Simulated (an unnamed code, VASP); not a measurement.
One calculation of BaTiO3, two programs

```
Ba O Ti
1.0
     4.01945    0.00000    0.00000
     0.00000    4.01945    0.00000
     0.00000    0.00000    4.01945
Ba O Ti
1 3 1
Direct
  0.00000 0.00000 0.00000
  0.50000 0.50000 0.00000
  0.00000 0.50000 0.50000
  0.50000 0.00000 0.50000
  0.50000 0.50000 0.50000
```

Alike in both runs: task single point; functional PBE; k mesh 4 × 4 × 4; occupations gaussian, width 0.1 eV; no spin polarisation.

|  | VASP | unnamed code |
| --- | --- | --- |
| version | VASP 6.6.1 | unnamed code |
| potentials or method | VASP PAW PBE potentials, release 64 (Ba_sv, O, Ti_sv) | scalar-relativistic, plane waves, PAW |
| plane-wave cutoff (eV) | 600 | 420 |
| valence electrons in the cell | 40 | 40 |

The unnamed code gave:

```
gap on the k mesh at the Fermi level (eV) : 1.77
least direct gap on the mesh (eV)         : 1.88
pressure (GPa)                            : 0.0
```

**Question.** What did VASP give for the same quantities?

**Answer.** gap on the k mesh at the Fermi level (eV): 1.70; least direct gap on the mesh (eV): 1.86; pressure (GPa): 1.6.

With one functional, cell and mesh, what is left measures potentials, basis and numerics.

Spin-orbit coupling is off throughout.

Run times:

- unnamed code: 0.61 s of wall time on 8 threads of an Intel Xeon Platinum 8259CL (Skylake/Cascade Lake), started by `dft run input.yaml --threads 8 --pin off --max-ram 22528MiB --backend cpu --events-out ev --progress --plain --runs-dir out`.

Each time is that of a single run on a host shared with other jobs, which can slow it. A time includes anything else that the run computed. The unnamed code was a development build. These times show the scale of the cost.
